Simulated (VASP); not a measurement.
# Li2S (Fm-3m) in VASP: notebook

The runs below take Li2S through single point, with LDA, PBE, r2SCAN.

All numbers are computed with VASP 6.6.1; they aren't measurements. Logs are shortened: lines on timing, memory, paths and dates and some standing lists are left out, and cuts for length are marked.

## Step 1: The cell of the first run

It takes space group Fm-3m (No. 225, cubic). Conventional cell: a = 5.691 Å, b = 5.691 Å, c = 5.691 Å, α = 90.00°, β = 90.00°, γ = 90.00°. Within 3.3 Å of Li (site symmetry -43m) lie 4 S at 2.46 Å and 6 Li at 2.85 Å. S (site symmetry m-3m) has 8 Li at 2.46 Å within 3.3 Å.

## Step 2: Single point, LDA

Input file INCAR:

```
SYSTEM = Li2S
PREC = Accurate ; ENCUT = 750
EDIFF = 1E-6 ; ISMEAR = 0
SIGMA = 0.01 ; LREAL = .False.
LASPH = .True. ; NELM = 120
ALGO = Normal ; ISIF = 2
LWAVE = .False. ; LCHARG = .False.
NBANDS = 13 ; GGA_COMPAT = .False.
```

Input file KPOINTS:

```
Automatic mesh
0
Gamma
  2 2 2
  0 0 0
```

Input file POSCAR:

```
Li2S
1.0
    0.0000000000      2.8452943747      2.8452943747
    2.8452943747      0.0000000000      2.8452943747
    2.8452943747      2.8452943747      0.0000000000
Li S
2 1
Direct
    0.2500000000      0.2500000000      0.2500000000
    0.7500000000      0.7500000000      0.7500000000
    0.0000000000      0.0000000000      0.0000000000
```

Potentials or basis: VASP PAW LDA potentials, release 64 (Li_sv, S).

The run is started by

```console
$ cat potpaw_LDA.64/Li_sv/POTCAR potpaw_LDA.64/S/POTCAR > POTCAR
$ mpirun -np 1 vasp_std > vasp.out
```

OUTCAR:

```text
SYSTEM = Li2S
   PREC = Accurate
   ENCUT = 750
   EDIFF = 1E-6
   ISMEAR = 0
   LREAL = .False.
   LASPH = .True.
   NELM = 120
   ISIF = 2

 ion  position               nearest neighbor table
   1  0.250  0.250  0.250-   3 2.46   3 2.46   3 2.46   3 2.46
   2  0.750  0.750  0.750-   3 2.46   3 2.46   3 2.46   3 2.46
   3  0.000  0.000  0.000-   2 2.46   2 2.46   2 2.46   1 2.46   2 2.46   1 2.46   1 2.46   1 2.46

  LATTYP: Found a face centered cubic cell.
 ALAT       =     5.6905887494

  Lattice vectors:

 A1 = (   0.0000000000,   2.8452943747,   2.8452943747)
 A2 = (   2.8452943747,   0.0000000000,   2.8452943747)
 A3 = (   2.8452943747,   2.8452943747,   0.0000000000)

Analysis of symmetry for initial positions (statically):
=====================================================================
 Subroutine PRICEL returns:
 Original cell was already a primitive cell.

 Routine SETGRP: Setting up the symmetry group for a
 face centered cubic supercell.

 Subroutine GETGRP returns: Found 48 space group operations
 (whereof 48 operations were pure point group operations)
 out of a pool of 48 trial point group operations.

The static configuration has the point symmetry O_h .

Analysis of symmetry for dynamics (positions and initial velocities):
=====================================================================
 Subroutine PRICEL returns:
 Original cell was already a primitive cell.

 Routine SETGRP: Setting up the symmetry group for a
 face centered cubic supercell.

 Subroutine GETGRP returns: Found 48 space group operations
 (whereof 48 operations were pure point group operations)
 out of a pool of 48 trial point group operations.

The dynamic configuration has the point symmetry O_h .

 Subroutine INISYM returns: Found 48 space group operations
 (whereof 48 operations are pure point group operations),
 and found     1 'primitive' translations

----------------------------------------------------------------------------------------

                                     Primitive cell

  volume of cell :      46.0693

  direct lattice vectors                    reciprocal lattice vectors
     0.000000000  2.845294375  2.845294375    -0.175728742  0.175728742  0.175728742
     2.845294375  0.000000000  2.845294375     0.175728742 -0.175728742  0.175728742
     2.845294375  2.845294375  0.000000000     0.175728742  0.175728742 -0.175728742

  length of vectors
     4.023853894  4.023853894  4.023853894     0.304371109  0.304371109  0.304371109

  position of ions in fractional coordinates (direct lattice)
     0.250000000  0.250000000  0.250000000
     0.750000000  0.750000000  0.750000000
     0.000000000  0.000000000  0.000000000

  ion indices of the primitive-cell ions
   primitive index   ion index
                 1           1
                 2           2
                 3           3

----------------------------------------------------------------------------------------

 KPOINTS: Automatic mesh

Automatic generation of k-mesh.
 Grid dimensions read from file:
 generate k-points for:    2    2    2

 Generating k-lattice:

  Cartesian coordinates                     Fractional coordinates (reciprocal lattice)
    -0.087864371  0.087864371  0.087864371     0.500000000  0.000000000  0.000000000
     0.087864371 -0.087864371  0.087864371     0.000000000  0.500000000  0.000000000
     0.087864371  0.087864371 -0.087864371     0.000000000  0.000000000  0.500000000

  Length of vectors
     0.152185554  0.152185554  0.152185554

  Shift w.r.t. Gamma in fractional coordinates (k-lattice)
     0.000000000  0.000000000  0.000000000

 Subroutine IBZKPT returns following result:
 ===========================================

 Found      3 irreducible k-points:

 Following reciprocal coordinates:
            Coordinates               Weight
  0.000000  0.000000  0.000000      1.000000
  0.500000  0.000000  0.000000      4.000000
  0.500000  0.500000  0.000000      3.000000
   k-points           NKPTS =      3   k-points in BZ     NKDIM =      3   number of bands    NBANDS=     13
   number of dos      NEDOS =    301   number of ions     NIONS =      3
   total plane-waves  NPLWV =  46656
   dimension x,y,z NGX =    36 NGY =   36 NGZ =   36
   dimension x,y,z NGXF=    72 NGYF=   72 NGZF=   72
   ions per type =               2   1
   NGX,Y,Z   is equivalent  to a cutoff of  14.87, 14.87, 14.87 a.u.
   NGXF,Y,Z  is equivalent  to a cutoff of  29.75, 29.75, 29.75 a.u.
 SYSTEM =  Li2S
   PREC   = accura    normal or accurate (medium, high low for compatibility)
   ISTART =      0    job   : 0-new  1-cont  2-samecut
   ICHARG =      2    charge: 1-file 2-atom 10-const
   ISPIN  =      1    spin polarized calculation?
   LNONCOLLINEAR =      F non collinear calculations
   LSORBIT =      F    spin-orbit coupling
   LASPH  =      T    aspherical Exc in radial PAW
   ENCUT  =  750.0 eV  55.12 Ry    7.42 a.u.   8.99  8.99  8.99*2*pi/ulx,y,z
   NELM   =    120;   NELMIN=  2; NELMDL= -5     # of ELM steps
   EDIFF  = 0.1E-05   stopping-criterion for ELM
   LREAL  =      F    real-space projection
   EDIFFG = 0.1E-04   stopping-criterion for IOM
   NSW    =      0    number of steps for IOM
   IBRION =     -1    ionic relax: 0-MD 1-quasi-New 2-CG
   NFREE  =      0    steps in history (QN), initial steepest desc. (CG)
   ISIF   =      2    stress and relaxation
   ISYM   =      2    0-nonsym 1-usesym 2-fastsym
   POTIM  = 0.5000    time-step for ionic-motion
   TEBEG  =    0.0;   TEEND  =   0.0 temperature during run
   PSTRESS=    0.0 pullay stress
   NELECT =      12.0000    total number of electrons
   NUPDOWN=      -1.0000    fix difference up-down
   EMIN   =  10.00;   EMAX   =-10.00  energy-range for DOS
   EFERMI =   0.00;   METHOD = LEGACY
   ISMEAR =     0;   SIGMA  =   0.01  broadening in eV -4-tet -1-fermi 0-gaus
   EFERMI_NEDOS =   21; number of points for ismear=-14 and -15
   IALGO  =     38    algorithm
   IMIX   =      4    mixing-type and parameters
     AMIX     =   0.40;   BMIX     =  1.00
     AMIX_MAG =   1.60;   BMIX_MAG =  1.00
  volume/ion in A,a.u.               =      15.36       103.63
  Fermi-wavevector in a.u.,A,eV,Ry     =   1.045518  1.975742 14.872626  1.093107
  Thomas-Fermi vector in A             =   2.180317
   LORBIT       =      0    0 simple, 1 ext, 2 COOP (PROOUT), +10 PAW based schemes
   GGA     = CA    functional components
   LHFCALC =     F    Hartree Fock is set to
   AEXX    =    0.0000 exact exchange contribution
   IVDW    =     0    specifies the selected vdW correction
   LEPSILON=     F    determine dielectric tensor
   LRPA    =     F    only Hartree local field effects (RPA)
 non-spin polarized calculation
 Gauss-broadening in eV      SIGMA  =   0.01
  energy-cutoff  :      750.00
  volume of cell :       46.07
 maximum number of plane-waves:      2164
 NGX is ok and might be reduce to    36
   NGX = 17   NGY = 17   NGZ = 17

 number of electron      11.9999998 magnetization

 Free energy of the ion-electron system (eV)
  ---------------------------------------------------
  ext. energy  EPLUGINS =         0.00000000
  ---------------------------------------------------
  free energy    TOTEN  =       -12.38563964 eV

  energy without entropy =      -12.38563964  energy(sigma->0) =      -12.38563964

 E-fermi :   1.7507     XC(G=0):  -8.7795

 val. band max:        1.6526283008   @ k =   0.0000   0.0000   0.0000
 cond. band min:       4.6204429284   @ k =   0.5000   0.5000   0.0000
 fundamental gap:      2.9678146276
 Fermi energy:         1.7506603672

 k-point     1 :       0.0000    0.0000    0.0000
  band No.  band energies     occupation
      1     -41.8776      2.00000
      2     -41.8291      2.00000
      3      -9.3157      2.00000
      4       1.6526      2.00000
      5       1.6526      2.00000
      6       1.6526      2.00000
      7       5.5814      0.00000
      8       7.4805      0.00000
      9       7.4805      0.00000
     10       7.4805      0.00000
     11      12.6434      0.00000
     12      12.6434      0.00000
     13      13.5689      0.00000

 k-point     2 :       0.5000    0.0000    0.0000
  band No.  band energies     occupation
      1     -41.8524      2.00000
      2     -41.8523      2.00000
      3      -8.8572      2.00000
      4      -1.3927      2.00000
      5       1.1059      2.00000
      6       1.1059      2.00000
      7       7.4256      0.00000
      8       7.8382      0.00000
      9       7.8382      0.00000
     10       9.7519      0.00000
     11      13.9991      0.00000
     12      13.9991      0.00000
     13      14.5504      0.00000

 k-point     3 :       0.5000    0.5000    0.0000
  band No.  band energies     occupation
      1     -41.8601      2.00000
      2     -41.8440      2.00000
      3      -8.7259      2.00000
      4      -0.6193      2.00000
      5       0.1266      2.00000
      6       0.1266      2.00000
      7       4.6204      0.00000
      8       8.4494      0.00000
      9      12.3733      0.00000
     10      12.3733      0.00000
     11      13.4875      0.00000
     12      13.8684      0.00000
     13      13.8684      0.00000

------------------------ aborting loop because EDIFF is reached ----------------------------------------

  FORCE on cell =-STRESS in cart. coord.  units (eV):
  Direction    XX          YY          ZZ          XY          YZ          ZX
  --------------------------------------------------------------------------------------
  -------------------------------------------------------------------------------------
  Total        0.0247544      0.0247544      0.0247544      0.0000000      0.0000000     -0.0000000
  in kB        0.8608979      0.8608979      0.8608979      0.0000000      0.0000000     -0.0000000
  external PRESSURE =       0.8608979 kB  Pullay stress =       0.0000000 kB

 VOLUME and BASIS-vectors are now :
 -----------------------------------------------------------------------------
  energy-cutoff  :      750.00
  volume of cell :       46.07
      direct lattice vectors                 reciprocal lattice vectors
     0.000000000  2.845294375  2.845294375    -0.175728742  0.175728742  0.175728742
     2.845294375  0.000000000  2.845294375     0.175728742 -0.175728742  0.175728742
     2.845294375  2.845294375  0.000000000     0.175728742  0.175728742 -0.175728742

 POSITION                                       TOTAL-FORCE (eV/Angst)
 -----------------------------------------------------------------------------------
      1.42265      1.42265      1.42265        -0.000000      0.000000     -0.000000
      4.26794      4.26794      4.26794         0.000000     -0.000000      0.000000
      0.00000      0.00000      0.00000        -0.000000     -0.000000     -0.000000
 -----------------------------------------------------------------------------------
    total drift:                                0.000000      0.000000      0.000000

  FREE ENERGIE OF THE ION-ELECTRON SYSTEM (eV)
  ---------------------------------------------------
  free  energy   TOTEN  =       -12.3856396359 eV

  energy  without entropy=      -12.3856396359  energy(sigma->0) =      -12.38563964
```

It took 7.3 s on 1 thread of Intel Xeon 8259CL, shared host; peak memory 0.16 GiB.

Results:

| Quantity | Value |
| --- | --- |
| Free energy | -12.3856 eV |
| Pressure | 0.1 GPa |
| Band gap on the k mesh | 2.97 eV, indirect (least direct gap 3.93 eV) |

Levels at points of the mesh, in eV from the valence-band top:
```
           k point  band 4  band 5  band 6  band 7  band 8  band 9
(0.00, 0.00, 0.00)    0.00    0.00    0.00    3.93    5.83    5.83
(0.50, 0.00, 0.00)   -3.05   -0.55   -0.55    5.77    6.19    6.19
(0.50, 0.50, 0.00)   -2.27   -1.53   -1.53    2.97    6.80   10.72
```

Caveat: the k points lie up to 0.96 Å⁻¹ apart.

## Step 3: Single point, LDA

Input file INCAR:

```
  ALGO = Normal
  EDIFF = 1E-6
  ENCUT = 750
  GGA = CA
  GGA_COMPAT = False
  ISIF = 2
  ISMEAR = 0
  LASPH = True
  LCHARG = True
  LELF = True
  LREAL = False
  LVHAR = True
  LWAVE = False
  NBANDS = 13
  NELM = 120
  PREC = Accurate
  SIGMA = 0.01
```

Input file KPOINTS:

```
k-points
0
Gamma
  2 2 2
```

POSCAR is that of step 2.

Potentials or basis: VASP PAW LDA potentials, release 64 (Li_sv, S).

The run is started by

```console
$ cat potpaw_LDA.64/Li_sv/POTCAR potpaw_LDA.64/S/POTCAR > POTCAR
$ mpirun -np 1 vasp_std > vasp.out
```

It took 9.3 s on 1 thread of Intel Xeon 8259CL, shared host; peak memory 0.16 GiB.

Results (log left out):

- Free energy: -12.3856 eV
- Pressure: 0.1 GPa
- Band gap on the k mesh: 2.97 eV, indirect (least direct gap 3.93 eV)

Levels at points of the mesh, in eV from the valence-band top:
```
           k point  band 4  band 5  band 6  band 7  band 8  band 9
(0.00, 0.00, 0.00)    0.00    0.00    0.00    3.93    5.83    5.83
(0.50, 0.00, 0.00)   -3.05   -0.55   -0.55    5.77    6.19    6.19
(0.50, 0.50, 0.00)   -2.27   -1.53   -1.53    2.97    6.80   10.72
```

Caveat: the k points lie up to 0.96 Å⁻¹ apart.

(Continued in part 2 of 2.)
